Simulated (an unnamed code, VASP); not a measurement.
## Two plane-wave programs on Ca2BPb

```
CELL_PARAMETERS angstrom
4.26365 0.00000 0.00000
0.00000 4.26365 0.00000
0.00000 0.00000 4.53499
ATOMIC_POSITIONS crystal
Ca 0.50000 0.00000 0.50000
Ca 0.00000 0.50000 0.50000
B 0.00000 0.00000 0.00000
Pb 0.50000 0.50000 0.00000
```

Change from the starting cell: species swapped into the ErIn2Sn type (P4/mmm, No. 123).

Alike in both runs: task relaxation of cell and atoms; functional PBE; k mesh 4 × 4 × 4; occupations gaussian, width 0.1 eV; no spin polarisation.

```csv
,VASP,unnamed code
version,VASP 6.6.1,unnamed code
potentials or method,"VASP PAW PBE potentials, release 64 (Ca_sv, B, Pb_d), cutoff 600 eV","scalar-relativistic, plane waves, PAW"
valence electrons in the cell,37,37
```

```tsv
	VASP	unnamed code	unnamed code less VASP
gap on the k mesh at the Fermi level, each at its own relaxed structure (eV)	none	none	-
relaxed volume (Å³/atom)	24.53	24.46	-0.075
relaxed length of the cell vector where the two differ most in proportion (Å)	5.041	5.031	-0.0106
```

A gap of «none» marks a metal or a gap that the smearing closes.

The k mesh is coarse, so the values compare programs but aren't converged. Spin-orbit coupling is off throughout. Noted on VASP's run: the volume moved by over 15 %.

Time and hardware:

|  | VASP | unnamed code |
| --- | --- | --- |
| wall time | not given | 23 s |
| run on | 1 core | 1 thread |
| processor | Intel Xeon 6975P-C (Granite Rapids) | Arm Neoverse V2 |
| launch command | `mpirun -np 1 vasp_std > vasp.out` | `dft run input.yaml --threads 1 --pin off --max-ram 2048MiB --backend cpu --events-out ev --progress --plain --runs-dir out` |

Each time is that of a single run on a host shared with other jobs, which can slow it. The unnamed code's time covers its whole relaxation, of 10 steps. The unnamed code was a development build. These times show the scale of the cost.
